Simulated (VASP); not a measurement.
A run of VASP 6.6.1 is set up as follows.

INCAR

```
PREC = Accurate
ENCUT = 520
EDIFF = 1E-6
ISMEAR = 0
SIGMA = 0.1
LREAL = F
LASPH = T
NELM = 100
ALGO = Normal
ISIF = 2
LWAVE = F
LCHARG = F
GGA = PS
NBANDS = 20
```

File KPOINTS:

```
regular mesh
0
Gamma
  4 4 4
```

File POSCAR:

```
Ta2C
1.0
    3.1269953695      0.0278657459      0.0245225195
   -1.5393652409      2.6471422471     -0.0113915460
    0.0390541105      0.0015993642      4.9840500141
Ta C
2 1
Direct
    0.3181010407      0.6533369423      0.2528364193
    0.6458859567      0.2960974728      0.7394656542
    0.0036776188     -0.0083256325     -0.0027342063
```

Potentials or basis: VASP PAW PBE potentials, release 64 (Ta_pv, C).

The run is started by

```sh
$ cat potpaw_PBE.64/Ta_pv/POTCAR potpaw_PBE.64/C/POTCAR > POTCAR
$ mpirun -np 1 vasp_std > vasp.out
```

Problem. What does it give for the largest force?

Solution. 1.234 eV/Å.

Problem. Estimate the band gap on the k mesh.

Solution. Zero (band 13 reaches 6.62 eV, above the bottom of band 14 at 6.37 eV).

Stress tensor (GPa, compression positive):
```
-7.42 -2.02 -1.59
-2.02 -2.40 -1.00
-1.59 -1.00 -6.69
```

Caveat: the k points lie up to 0.59 Å⁻¹ apart; the PAW data sets were made with another functional, which shifts forces and pressure a little; spin-orbit coupling is left out, which moves the levels of the heavy elements.

Time and hardware: the PBEsol single point behind this (3 atoms in its input) took 21 s of wall time on one MPI rank of Intel Xeon 6455B. The host was shared, so the time is rough.
